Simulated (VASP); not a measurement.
# LiAl2O3 (P-3m1) in VASP: further runs, part 2 of 2

VASP 6.6.1. The steps go on from the part before.

## Step 4: Single point, PBE

Input file INCAR:

```
SYSTEM = LiAl2O3
PREC = Accurate ; ENCUT = 520
EDIFF = 1E-6 ; ISMEAR = 0
SIGMA = 0.1 ; LREAL = .FALSE.
LASPH = .TRUE. ; NELM = 60
ALGO = Normal ; ISIF = 2
LWAVE = .FALSE. ; LCHARG = .FALSE.
GGA = PE ; NBANDS = 22
```

Input file KPOINTS:

```
Automatic mesh
0
G
  12 12 4
  0 0 0
```

Input file POSCAR:

```
LiAl2O3
1.0
    2.8974424010      0.0000000000      0.0000000000
   -1.4487212005      2.5092587253      0.0000000000
    0.0000000000      0.0000000000     12.0392503805
Li Al O
1 2 3
Direct
    0.0000000000      0.0000000000      0.5000000000
    0.6666666667      0.3333333333      0.1142379902
    0.3333333333      0.6666666667      0.8857620098
    0.0000000000      0.0000000000      0.0000000000
    0.3333333333      0.6666666667      0.1707026080
    0.6666666667      0.3333333333      0.8292973920
```

Potentials or basis: VASP PAW PBE potentials, release 64 (Li_sv, Al, O).

Started as:

```
$ cat potpaw_PBE.64/Li_sv/POTCAR potpaw_PBE.64/Al/POTCAR potpaw_PBE.64/O/POTCAR > POTCAR
$ mpirun -np 1 vasp_std > vasp.out
```

OUTCAR:

```text
SYSTEM = LiAl2O3
   PREC = Accurate
   ENCUT = 520
   EDIFF = 1E-6
   ISMEAR = 0
   LREAL = .FALSE.
   LASPH = .TRUE.
   NELM = 60
   ISIF = 2
   GGA = PE

 ion  position               nearest neighbor table
   1  0.000  0.000  0.500-
   2  0.667  0.333  0.114-   5 1.81   5 1.81   5 1.81   4 2.17   4 2.17   4 2.17   3 3.22   3 3.22
                             3 3.22
   3  0.333  0.667  0.886-   6 1.81   6 1.81   6 1.81   4 2.17   4 2.17   4 2.17   2 3.22   2 3.22
                             2 3.22
   4  0.000  0.000  0.000-   2 2.17   3 2.17   2 2.17   3 2.17   2 2.17   3 2.17
   5  0.333  0.667  0.171-   2 1.81   2 1.81   2 1.81
   6  0.667  0.333  0.829-   3 1.81   3 1.81   3 1.81

  LATTYP: Found a hexagonal cell.
 ALAT       =     2.8974424010
 C/A-ratio  =     4.1551301853

  Lattice vectors:

 A1 = (   2.8974424010,   0.0000000000,   0.0000000000)
 A2 = (  -1.4487212005,   2.5092587253,   0.0000000000)
 A3 = (   0.0000000000,   0.0000000000,  12.0392503805)

Analysis of symmetry for initial positions (statically):
=====================================================================
 Subroutine PRICEL returns:
 Original cell was already a primitive cell.

 Routine SETGRP: Setting up the symmetry group for a
 hexagonal supercell.

 Subroutine GETGRP returns: Found 12 space group operations
 (whereof 12 operations were pure point group operations)
 out of a pool of 24 trial point group operations.

The static configuration has the point symmetry D_3d.

Analysis of symmetry for dynamics (positions and initial velocities):
=====================================================================
 Subroutine PRICEL returns:
 Original cell was already a primitive cell.

 Routine SETGRP: Setting up the symmetry group for a
 hexagonal supercell.

 Subroutine GETGRP returns: Found 12 space group operations
 (whereof 12 operations were pure point group operations)
 out of a pool of 24 trial point group operations.

The dynamic configuration has the point symmetry D_3d.

 Subroutine INISYM returns: Found 12 space group operations
 (whereof 12 operations are pure point group operations),
 and found     1 'primitive' translations

----------------------------------------------------------------------------------------

                                     Primitive cell

  volume of cell :      87.5306

  direct lattice vectors                    reciprocal lattice vectors
     2.897442401  0.000000000  0.000000000     0.345131969  0.199262035  0.000000000
    -1.448721201  2.509258725  0.000000000     0.000000000  0.398524070  0.000000000
     0.000000000  0.000000000 12.039250381     0.000000000  0.000000000  0.083061650

  length of vectors
     2.897442401  2.897442401 12.039250381     0.398524070  0.398524070  0.083061650

  position of ions in fractional coordinates (direct lattice)
     0.000000000  0.000000000  0.500000000
     0.666666667  0.333333333  0.114237990
     0.333333333  0.666666667  0.885762010
     0.000000000  0.000000000  0.000000000
     0.333333333  0.666666667  0.170702608
     0.666666667  0.333333333  0.829297392

  ion indices of the primitive-cell ions
[... 35 lines left out ...]
            Coordinates               Weight
  0.000000  0.000000  0.000000      1.000000
  0.083333 -0.000000  0.000000      6.000000
  0.166667 -0.000000  0.000000      6.000000
  0.250000  0.000000  0.000000      6.000000
  0.333333 -0.000000  0.000000      6.000000
  0.416667 -0.000000  0.000000      6.000000
[... 16 lines left out ...]
  0.166667 -0.000000  0.250000      6.000000
  0.000000  0.166667  0.250000      6.000000
 [... further k-points ...]
   k-points           NKPTS =     69   k-points in BZ     NKDIM =     69   number of bands    NBANDS=     22
   number of dos      NEDOS =    301   number of ions     NIONS =      6
   total plane-waves  NPLWV =  51840
   dimension x,y,z NGX =    24 NGY =   24 NGZ =   90
   dimension x,y,z NGXF=    48 NGYF=   48 NGZF=  180
   ions per type =               1   2   3
   NGX,Y,Z   is equivalent  to a cutoff of  13.77, 13.77, 12.43 a.u.
   NGXF,Y,Z  is equivalent  to a cutoff of  27.54, 27.54, 24.86 a.u.
 SYSTEM =  LiAl2O3
   PREC   = accura    normal or accurate (medium, high low for compatibility)
   ISTART =      0    job   : 0-new  1-cont  2-samecut
   ICHARG =      2    charge: 1-file 2-atom 10-const
   ISPIN  =      1    spin polarized calculation?
   LNONCOLLINEAR =      F non collinear calculations
   LSORBIT =      F    spin-orbit coupling
   LASPH  =      T    aspherical Exc in radial PAW
   ENCUT  =  520.0 eV  38.22 Ry    6.18 a.u.   5.39  5.39 22.39*2*pi/ulx,y,z
   NELM   =     60;   NELMIN=  2; NELMDL= -5     # of ELM steps
   EDIFF  = 0.1E-05   stopping-criterion for ELM
   LREAL  =      F    real-space projection
   EDIFFG = 0.1E-04   stopping-criterion for IOM
   NSW    =      0    number of steps for IOM
   IBRION =     -1    ionic relax: 0-MD 1-quasi-New 2-CG
   NFREE  =      0    steps in history (QN), initial steepest desc. (CG)
   ISIF   =      2    stress and relaxation
   ISYM   =      2    0-nonsym 1-usesym 2-fastsym
   POTIM  = 0.5000    time-step for ionic-motion
   TEBEG  =    0.0;   TEEND  =   0.0 temperature during run
   PSTRESS=    0.0 pullay stress
   NELECT =      27.0000    total number of electrons
   NUPDOWN=      -1.0000    fix difference up-down
   EMIN   =  10.00;   EMAX   =-10.00  energy-range for DOS
   EFERMI =   0.00;   METHOD = LEGACY
   ISMEAR =     0;   SIGMA  =   0.10  broadening in eV -4-tet -1-fermi 0-gaus
   EFERMI_NEDOS =   21; number of points for ismear=-14 and -15
   IALGO  =     38    algorithm
   IMIX   =      4    mixing-type and parameters
     AMIX     =   0.40;   BMIX     =  1.00
     AMIX_MAG =   1.60;   BMIX_MAG =  1.00
  volume/ion in A,a.u.               =      14.59        98.45
  Fermi-wavevector in a.u.,A,eV,Ry     =   1.106139  2.090299 16.647306  1.223542
  Thomas-Fermi vector in A             =   2.242635
   LORBIT       =      0    0 simple, 1 ext, 2 COOP (PROOUT), +10 PAW based schemes
   GGA     = PE    functional components
   LHFCALC =     F    Hartree Fock is set to
   AEXX    =    0.0000 exact exchange contribution
   IVDW    =     0    specifies the selected vdW correction
   LEPSILON=     F    determine dielectric tensor
   LRPA    =     F    only Hartree local field effects (RPA)
 non-spin polarized calculation
 Gauss-broadening in eV      SIGMA  =   0.10
  energy-cutoff  :      520.00
  volume of cell :       87.53
 maximum number of plane-waves:      2397
 NGX is ok and might be reduce to    24
   NGX = 11   NGY = 11   NGZ = 45

 number of electron      26.9999988 magnetization

 Free energy of the ion-electron system (eV)
  ---------------------------------------------------
  ext. energy  EPLUGINS =         0.00000000
  ---------------------------------------------------
  free energy    TOTEN  =       -37.85173178 eV

  energy without entropy =      -37.84609775  energy(sigma->0) =      -37.84891476

 E-fermi :   4.8112     XC(G=0):  -8.3765

 val. band max:        4.7632307838   @ k =   0.2500   0.1667   0.2500
 cond. band min:       4.8407643711   @ k =   0.0833  -0.0000   0.5000
 fundamental gap:      0.0775335873
 Fermi energy:         4.8112481223

 k-point     1 :       0.0000    0.0000    0.0000
  band No.  band energies     occupation
      1     -42.2504      2.00000
      2     -18.8640      2.00000
      3     -17.6978      2.00000
      4     -16.5737      2.00000
      5      -5.0717      2.00000
      6      -2.1691      2.00000
[... 589 lines left out ...]
     21      13.1490      0.00000
     22      13.9339      0.00000

 [... further k-points ...]

------------------------ aborting loop because EDIFF is reached ----------------------------------------

  FORCE on cell =-STRESS in cart. coord.  units (eV):
  Direction    XX          YY          ZZ          XY          YZ          ZX
  --------------------------------------------------------------------------------------
  -------------------------------------------------------------------------------------
  Total        0.0359053      0.0359053     -0.0662255      0.0000000      0.0000000      0.0000000
  in kB        0.6572179      0.6572179     -1.2122045      0.0000000      0.0000000      0.0000000
  external PRESSURE =       0.0340771 kB  Pullay stress =       0.0000000 kB

 VOLUME and BASIS-vectors are now :
 -----------------------------------------------------------------------------
  energy-cutoff  :      520.00
  volume of cell :       87.53
      direct lattice vectors                 reciprocal lattice vectors
     2.897442401  0.000000000  0.000000000     0.345131969  0.199262035  0.000000000
    -1.448721201  2.509258725  0.000000000     0.000000000  0.398524070  0.000000000
     0.000000000  0.000000000 12.039250381     0.000000000  0.000000000  0.083061650

 POSITION                                       TOTAL-FORCE (eV/Angst)
 -----------------------------------------------------------------------------------
      0.00000      0.00000      6.01963         0.000000      0.000000      0.000000
      1.44872      0.83642      1.37534         0.000000     -0.000000      0.033187
     -0.00000      1.67284     10.66391        -0.000000      0.000000     -0.033187
      0.00000      0.00000      0.00000         0.000000      0.000000      0.000000
     -0.00000      1.67284      2.05513         0.000000     -0.000000     -0.023373
      1.44872      0.83642      9.98412        -0.000000      0.000000      0.023373
 -----------------------------------------------------------------------------------
    total drift:                                0.000000     -0.000000     -0.000000

  FREE ENERGIE OF THE ION-ELECTRON SYSTEM (eV)
  ---------------------------------------------------
  free  energy   TOTEN  =       -37.8517317810 eV

  energy  without entropy=      -37.8460977451  energy(sigma->0) =      -37.84891476
```

Run time: 1.7 min. Hardware: 1 thread of Intel Xeon Platinum 8488C (Sapphire Rapids), shared host; peak memory 0.27 GiB.

What came out:

```
Free energy   : -37.8517 eV
Largest force : 0.033 eV/Å
```

Forces in eV/Å, atoms in the order of the input:
```
Li   0.000  0.000  0.000
Al   0.000  0.000  0.033
Al   0.000  0.000 -0.033
O    0.000  0.000  0.000
O    0.000  0.000 -0.023
O    0.000  0.000  0.023
```

Caveat: the cutoff is under 1.25 times the usual one of these potentials, so pressure, stress and relaxed cells hold a basis-set (Pulay) error; an odd number of electrons without spin polarisation forces a metal; a magnetic or distorted state may lie lower.
